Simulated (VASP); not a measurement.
# Ru (Fm-3m) in VASP: a series of runs

Ru is run at these levels: HSE06; tasks: single point.

Everything below comes from runs of VASP 6.6.1. Logs are shortened: lines on timing, memory, paths and dates and some standing lists are left out, and cuts for length are marked.

## (1) The cell of the first run

The structure is cubic, space group Fm-3m (No. 225). The conventional cell has a = 3.745 Å, b = 3.745 Å, c = 3.745 Å, α = 90.00°, β = 90.00°, γ = 90.00°. Within 3.5 Å of Ru (site symmetry m-3m) lie 12 Ru at 2.65 Å.

This isn't the form of Ru at room conditions, which is hcp.

## (2) Single point, HSE06

POSCAR reads:

```
Ru
1.0
    0.0000000000      1.8727056256      1.8727056256
    1.8727056256      0.0000000000      1.8727056256
    1.8727056256      1.8727056256      0.0000000000
Ru
1
Direct
    0.0000000000      0.0000000000      0.0000000000
```

INCAR.step1 reads:

```
  PREC = Accurate
  ENCUT = 520
  EDIFF = 1E-5
  ISMEAR = -1
  SIGMA = 0.1
  LREAL = F
  LASPH = T
  NELM = 60
  ALGO = Normal
  ISIF = 2
  LWAVE = T
  LCHARG = F
  GGA = PE
  NBANDS = 13
```

INCAR.step2 reads:

```
  PREC = Accurate
  ENCUT = 520
  EDIFF = 1E-6
  ISMEAR = -1
  SIGMA = 0.1
  LREAL = F
  LASPH = T
  NELM = 60
  ALGO = Normal
  ISIF = 2
  LWAVE = F
  LCHARG = F
  GGA = PE
  LHFCALC = T
  HFSCREEN = 0.2079
  PRECFOCK = Normal
  ISTART = 1
  NBANDS = 13
```

KPOINTS reads:

```
Automatic mesh
0
Gamma
  6 6 6
```

Potentials or basis: VASP PAW PBE potentials, release 64 (Ru_pv).

The run is started by

```
cat potpaw_PBE.64/Ru_pv/POTCAR > POTCAR
cp INCAR.step1 INCAR
mpirun -np 1 vasp_std > vasp.out
cp INCAR.step2 INCAR
mpirun -np 1 vasp_std > vasp.out
```

OUTCAR:

```text
PREC = Accurate
   ENCUT = 520
   EDIFF = 1E-6
   ISMEAR = -1
   LREAL = F
   LASPH = T
   NELM = 60
   ISIF = 2
   GGA = PE
   LHFCALC = T
   HFSCREEN = 0.2079
   PRECFOCK = Normal
   ISTART = 1

 ion  position               nearest neighbor table
   1  0.000  0.000  0.000-

  LATTYP: Found a face centered cubic cell.
 ALAT       =     3.7454112512

  Lattice vectors:

 A1 = (   0.0000000000,   1.8727056256,   1.8727056256)
 A2 = (   1.8727056256,   0.0000000000,   1.8727056256)
 A3 = (   1.8727056256,   1.8727056256,   0.0000000000)

Analysis of symmetry for initial positions (statically):
=====================================================================
 Subroutine PRICEL returns:
 Original cell was already a primitive cell.

 Routine SETGRP: Setting up the symmetry group for a
 face centered cubic supercell.

 Subroutine GETGRP returns: Found 48 space group operations
 (whereof 48 operations were pure point group operations)
 out of a pool of 48 trial point group operations.

The static configuration has the point symmetry O_h .

Analysis of symmetry for dynamics (positions and initial velocities):
=====================================================================
 Subroutine PRICEL returns:
 Original cell was already a primitive cell.

 Routine SETGRP: Setting up the symmetry group for a
 face centered cubic supercell.

 Subroutine GETGRP returns: Found 48 space group operations
 (whereof 48 operations were pure point group operations)
 out of a pool of 48 trial point group operations.

The dynamic configuration has the point symmetry O_h .

 Subroutine INISYM returns: Found 48 space group operations
 (whereof 48 operations are pure point group operations),
 and found     1 'primitive' translations

----------------------------------------------------------------------------------------

                                     Primitive cell

  volume of cell :      13.1353

  direct lattice vectors                    reciprocal lattice vectors
     0.000000000  1.872705626  1.872705626    -0.266993377  0.266993377  0.266993377
     1.872705626  0.000000000  1.872705626     0.266993377 -0.266993377  0.266993377
     1.872705626  1.872705626  0.000000000     0.266993377  0.266993377 -0.266993377

  length of vectors
     2.648405694  2.648405694  2.648405694     0.462446095  0.462446095  0.462446095

  position of ions in fractional coordinates (direct lattice)
     0.000000000  0.000000000  0.000000000

  ion indices of the primitive-cell ions
   primitive index   ion index
                 1           1

----------------------------------------------------------------------------------------

 KPOINTS: Automatic mesh

Automatic generation of k-mesh.
 Grid dimensions read from file:
 generate k-points for:    6    6    6

 Generating k-lattice:

  Cartesian coordinates                     Fractional coordinates (reciprocal lattice)
    -0.044498896  0.044498896  0.044498896     0.166666667  0.000000000  0.000000000
     0.044498896 -0.044498896  0.044498896     0.000000000  0.166666667  0.000000000
     0.044498896  0.044498896 -0.044498896     0.000000000  0.000000000  0.166666667

  Length of vectors
     0.077074349  0.077074349  0.077074349

  Shift w.r.t. Gamma in fractional coordinates (k-lattice)
     0.000000000  0.000000000  0.000000000

 Subroutine IBZKPT returns following result:
 ===========================================

 Found     16 irreducible k-points:

 Following reciprocal coordinates:
            Coordinates               Weight
  0.000000  0.000000  0.000000      1.000000
  0.166667  0.000000  0.000000      8.000000
  0.333333  0.000000  0.000000      8.000000
  0.500000  0.000000  0.000000      4.000000
  0.166667  0.166667  0.000000      6.000000
  0.333333  0.166667  0.000000     24.000000
[... 8 lines left out ...]
 -0.333333  0.333333  0.166667     24.000000
 -0.333333  0.500000  0.166667     12.000000
   k-points           NKPTS =     16   k-points in BZ     NKDIM =    216   number of bands    NBANDS=     13
   number of dos      NEDOS =    301   number of ions     NIONS =      1
   total plane-waves  NPLWV =   8000
   dimension x,y,z NGX =    20 NGY =   20 NGZ =   20
   dimension x,y,z NGXF=    40 NGYF=   40 NGZF=   40
   ions per type =               1
   NGX,Y,Z   is equivalent  to a cutoff of  12.55, 12.55, 12.55 a.u.
   NGXF,Y,Z  is equivalent  to a cutoff of  25.11, 25.11, 25.11 a.u.
 SYSTEM =  unknown system
   PREC   = accura    normal or accurate (medium, high low for compatibility)
   ISTART =      1    job   : 0-new  1-cont  2-samecut
   ICHARG =      0    charge: 1-file 2-atom 10-const
   ISPIN  =      1    spin polarized calculation?
   LNONCOLLINEAR =      F non collinear calculations
   LSORBIT =      F    spin-orbit coupling
   LASPH  =      T    aspherical Exc in radial PAW
   ENCUT  =  520.0 eV  38.22 Ry    6.18 a.u.   4.92  4.92  4.92*2*pi/ulx,y,z
   NELM   =     60;   NELMIN=  2; NELMDL=  0     # of ELM steps
   EDIFF  = 0.1E-05   stopping-criterion for ELM
   LREAL  =      F    real-space projection
   EDIFFG = 0.1E-04   stopping-criterion for IOM
   NSW    =      0    number of steps for IOM
   IBRION =     -1    ionic relax: 0-MD 1-quasi-New 2-CG
   NFREE  =      0    steps in history (QN), initial steepest desc. (CG)
   ISIF   =      2    stress and relaxation
   ISYM   =      3    0-nonsym 1-usesym 2-fastsym
   POTIM  = 0.5000    time-step for ionic-motion
   TEBEG  =    0.0;   TEEND  =   0.0 temperature during run
   PSTRESS=    0.0 pullay stress
   NELECT =      14.0000    total number of electrons
   NUPDOWN=      -1.0000    fix difference up-down
   EMIN   =  10.00;   EMAX   =-10.00  energy-range for DOS
   EFERMI =   0.00;   METHOD = LEGACY
   ISMEAR =    -1;   SIGMA  =   0.10  broadening in eV -4-tet -1-fermi 0-gaus
   EFERMI_NEDOS =   21; number of points for ismear=-14 and -15
   IALGO  =     38    algorithm
   IMIX   =      1    mixing-type and parameters
     AMIX     =   0.40;   BMIX     =  1.00
     AMIX_MAG =   1.60;   BMIX_MAG =  1.00
  volume/ion in A,a.u.               =      13.14        88.64
  Fermi-wavevector in a.u.,A,eV,Ry     =   1.672263  3.160119 38.048211  2.796465
  Thomas-Fermi vector in A             =   2.757441
   LORBIT       =      0    0 simple, 1 ext, 2 COOP (PROOUT), +10 PAW based schemes
   GGA     = PE    functional components
   LHFCALC =     T    Hartree Fock is set to
   PRECFOCK=normal    Normal, Fast or Accurate (Low or Medium for compatibility)
   ENCUT4O =  -1.0   cutoff for four orbital integrals eV
   NKREDX  =     1    reduce k-point grid by
   NKREDY  =     1    reduce k-point grid by
   NKREDZ  =     1    reduce k-point grid by
   AEXX    =    0.2500 exact exchange contribution
   HFSCREEN=    0.2079 screening length (either q_TF or 0.3 A-1)
   HFSCREENC=   0.2079 screening length for correlation (either q_TF or 0.3 A-1)
   ENCUTFOCK=  -1.0 apply spherical cutoff to Coloumb kernel
   IVDW    =     0    specifies the selected vdW correction
   LEPSILON=     F    determine dielectric tensor
   LRPA    =     F    only Hartree local field effects (RPA)
 non-spin polarized calculation
  energy-cutoff  :      520.00
  volume of cell :       13.14
 maximum number of plane-waves:       366
  NGX = 16; NGY = 16; NGZ = 16

 number of electron      14.0000004 magnetization

 Free energy of the ion-electron system (eV)
  ---------------------------------------------------
  ext. energy  EPLUGINS =         0.00000000
  ---------------------------------------------------
  free energy    TOTEN  =       -10.64605711 eV

  energy without entropy =      -10.62245912  energy(sigma->0) =      -10.63425811

 E-fermi :  13.1720     XC(G=0): -11.6305

 val. band max:       13.1293850140   @ k =   0.3333   0.3333   0.0000
 cond. band min:      13.3374852030   @ k =   0.5000   0.3333   0.0000
 fundamental gap:      0.2081001890
 Fermi energy:        13.1719755569

 k-point     1 :       0.0000    0.0000    0.0000
  band No.  band energies     occupation
      1     -32.3560      2.00000
      2     -32.3560      2.00000
      3     -32.3560      2.00000
      4       3.9872      2.00000
      5       9.8575      2.00000
      6       9.8575      2.00000
      7       9.8575      2.00000
      8      12.4761      1.99810
      9      12.4761      1.99810
     10      27.4220      0.00000
     11      29.1402      0.00000
     12      35.3921      0.00000
     13      35.3921      0.00000

 k-point     2 :       0.1667    0.0000    0.0000
  band No.  band energies     occupation
      1     -32.7172      2.00000
      2     -32.4041      2.00000
      3     -32.4041      2.00000
      4       5.2053      2.00000
      5       9.3997      2.00000
      6      10.2957      2.00000
      7      10.2957      2.00000
      8      12.4167      1.99895
      9      12.4167      1.99895
     10      27.4221      0.00000
     11      30.9243      0.00000
     12      31.8844      0.00000
     13      37.4126      0.00000

 k-point     3 :       0.3333    0.0000    0.0000
  band No.  band energies     occupation
      1     -33.4065      2.00000
      2     -32.4975      2.00000
      3     -32.4975      2.00000
      4       6.0991      2.00000
      5       9.9237      2.00000
      6       9.9237      2.00000
      7      11.2266      2.00000
      8      14.0025      0.00049
      9      14.0025      0.00049
     10      27.4129      0.00000
     11      27.6949      0.00000
     12      30.8673      0.00000
     13      38.9616      0.00000
[... 177 lines left out ...]
 k-point    15 :      -0.3333    0.3333    0.1667
  band No.  band energies     occupation
      1     -33.4268      2.00000
      2     -33.0858      2.00000
      3     -32.7412      2.00000
      4       7.5246      2.00000
      5       8.0173      2.00000
      6       9.5713      2.00000
      7      11.9193      1.99999
      8      15.1377      0.00000
      9      22.3657      0.00000
     10      24.1292      0.00000
     11      27.4238      0.00000
     12      30.2148      0.00000
     13      30.4466      0.00000

 k-point    16 :      -0.3333    0.5000    0.1667
  band No.  band energies     occupation
      1     -33.4579      2.00000
      2     -33.0591      2.00000
      3     -32.8684      2.00000
      4       6.4266      2.00000
      5       7.2493      2.00000
      6      11.0243      2.00000
      7      12.9923      1.71551
      8      16.0063      0.00000
      9      22.4761      0.00000
     10      26.7678      0.00000
     11      26.8638      0.00000
     12      27.4349      0.00000
     13      28.6042      0.00000

------------------------ aborting loop because EDIFF is reached ----------------------------------------

  FORCE on cell =-STRESS in cart. coord.  units (eV):
  Direction    XX          YY          ZZ          XY          YZ          ZX
  --------------------------------------------------------------------------------------
  -------------------------------------------------------------------------------------
  Total        0.5554410      0.5554410      0.5554410     -0.0000000      0.0000000      0.0000000
  in kB       67.7501107     67.7501107     67.7501107     -0.0000000      0.0000000      0.0000000
  external PRESSURE =      67.7501107 kB  Pullay stress =       0.0000000 kB

 VOLUME and BASIS-vectors are now :
 -----------------------------------------------------------------------------
  energy-cutoff  :      520.00
  volume of cell :       13.14
      direct lattice vectors                 reciprocal lattice vectors
     0.000000000  1.872705626  1.872705626    -0.266993377  0.266993377  0.266993377
     1.872705626  0.000000000  1.872705626     0.266993377 -0.266993377  0.266993377
     1.872705626  1.872705626  0.000000000     0.266993377  0.266993377 -0.266993377

 POSITION                                       TOTAL-FORCE (eV/Angst)
 -----------------------------------------------------------------------------------
      0.00000      0.00000      0.00000         0.000000      0.000000      0.000000
 -----------------------------------------------------------------------------------
    total drift:                               -0.000008     -0.000011     -0.000011

  FREE ENERGIE OF THE ION-ELECTRON SYSTEM (eV)
  ---------------------------------------------------
  free  energy   TOTEN  =       -10.6460571061 eV

  energy  without entropy=      -10.6224591201  energy(sigma->0) =      -10.63425811
```

Run time: 12 min. Hardware: 1 thread of Intel Xeon Platinum 8488C (Sapphire Rapids), shared host; peak memory 0.23 GiB.

What came out:

* Free energy: -10.6461 eV
* Pressure: 6.8 GPa
* Band gap on the k mesh: zero (bands 7 and 8 overlap by 4.68 eV)

Caveat: the k points lie up to 0.48 Å⁻¹ apart, too coarse for converged energies and pressures of a metal; an empty level that is flat over the whole mesh can mark a ghost state of the potentials, or a narrow d or f band; the PAW data sets were made with another functional, which shifts forces and pressure a little.

## (3) Single point, HSE06

This run uses another cell than the first one, of 13.55 Å³/atom.

POSCAR reads:

```
Ru
1.0
    0.0000000000      1.8922143799      1.8922143799
    1.8922143799      0.0000000000      1.8922143799
    1.8922143799      1.8922143799      0.0000000000
Ru
1
Direct
    0.0000000000      0.0000000000      0.0000000000
```

INCAR.step1 reads:

```
PREC = Accurate ; ENCUT = 520
EDIFF = 1E-5 ; ISMEAR = -1
SIGMA = 0.1 ; LREAL = F
LASPH = T ; NELM = 100
ALGO = Normal ; ISIF = 2
LWAVE = T ; LCHARG = F
GGA = PE ; NBANDS = 13
```

INCAR.step2 reads:

```
PREC = Accurate ; ENCUT = 520
EDIFF = 1E-6 ; ISMEAR = -1
SIGMA = 0.1 ; LREAL = F
LASPH = T ; NELM = 100
ALGO = Normal ; ISIF = 2
LWAVE = F ; LCHARG = F
GGA = PE ; LHFCALC = T
HFSCREEN = 0.2079 ; PRECFOCK = Normal
ISTART = 1 ; NBANDS = 13
```

KPOINTS is that of step 2.

Potentials or basis: VASP PAW PBE potentials, release 64 (Ru_pv).

The run is started by

```
cat potpaw_PBE.64/Ru_pv/POTCAR > POTCAR
cp INCAR.step1 INCAR
mpirun -np 1 vasp_std > vasp.out
cp INCAR.step2 INCAR
mpirun -np 1 vasp_std > vasp.out
```

It took 12 min on 1 thread of Intel Xeon Platinum 8488C (Sapphire Rapids), shared host; peak memory 0.23 GiB.

The run converged. Its results:

| Property | Result |
| --- | --- |
| Free energy | -10.6493 eV |
| Pressure | -4.3 GPa |
| Band gap on the k mesh | zero (bands 7 and 8 overlap by 4.48 eV) |

Levels at points of the mesh, in eV from the Fermi level:
```tsv
k point	band 4	band 5	band 6	band 7	band 8	band 9	band 10	band 11
(0.00, 0.00, 0.00)	-8.96	-3.16	-3.16	-3.16	-0.68	-0.68	14.30	16.01
(0.50, 0.00, 0.00)	-7.09	-3.48	-3.48	1.00	2.04	2.04	11.23	14.30
(0.50, 0.50, 0.00)	-7.58	-6.95	1.69	2.69	2.69	3.87	14.29	14.51
```

Caveat: the k points lie up to 0.48 Å⁻¹ apart, too coarse for converged energies and pressures of a metal; the PAW data sets were made with another functional, which shifts forces and pressure a little.

The gap in the log of VASP goes by the Fermi energy; the results here count the filled bands.